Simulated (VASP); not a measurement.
A run of VASP 6.6.1 is set up as follows.

The input INCAR:

```
SYSTEM = Pd
  AGGAC = 1.0
  AGGAX = 1.0
  ALDAC = 0.0
  ALDAX = 1.0
  ALGO = Normal
  EDIFF = 1E-6
  ENCUT = 500
  GGA = B5
  GGA_COMPAT = .FALSE.
  ISIF = 2
  ISMEAR = -1
  ISPIN = 2
  LASPH = .TRUE.
  LCHARG = .TRUE.
  LELF = .TRUE.
  LMAXMIX = 4
  LORBIT = 11
  LREAL = .FALSE.
  LVHAR = .TRUE.
  LWAVE = .FALSE.
  MAGMOM = 0.5 0.5 0.5
  NBANDS = 26
  NELM = 200
  PREC = Accurate
  SIGMA = 0.05
```

File KPOINTS:

```
k-points
0
G
  9 9 13
  0 0 0
```

The input POSCAR:

```
Pd
1.0
    4.6686554953      0.0000000000      0.0000000000
   -2.3343277477      4.0431742605      0.0000000000
    0.0000000000      0.0000000000      2.7603960479
Pd
3
Direct
    0.0000000000      1.0000000000      1.0000000000
    0.3333333333      0.6666666667      0.5000000000
    0.6666666667      0.3333333333      0.5000000000
```

Potentials or basis: VASP PAW PBE potentials, release 64 (Pd).

Launch:

```sh
$ cat potpaw_PBE.64/Pd/POTCAR > POTCAR
$ mpirun -np 1 vasp_std > vasp.out
```

Estimate the site moments.

Pd +0.15, +0.14 (each value once) μB.

Estimate the net moment.

0.43 μB per cell.

Stress tensor (GPa, compression positive):
```
-4.21  0.00  0.00
 0.00 -4.21  0.00
 0.00  0.00 -3.84
```

Caveat: the cell stands under tension; a moment this small can come from the mesh or the smearing; the PAW data sets were made with another functional, which shifts forces and pressure a little.

Time and hardware: the BLYP single point behind this (3 atoms in its input) took 2.5 min (wall time) on one MPI rank of virtual AMD Turin. The host was shared with other jobs.
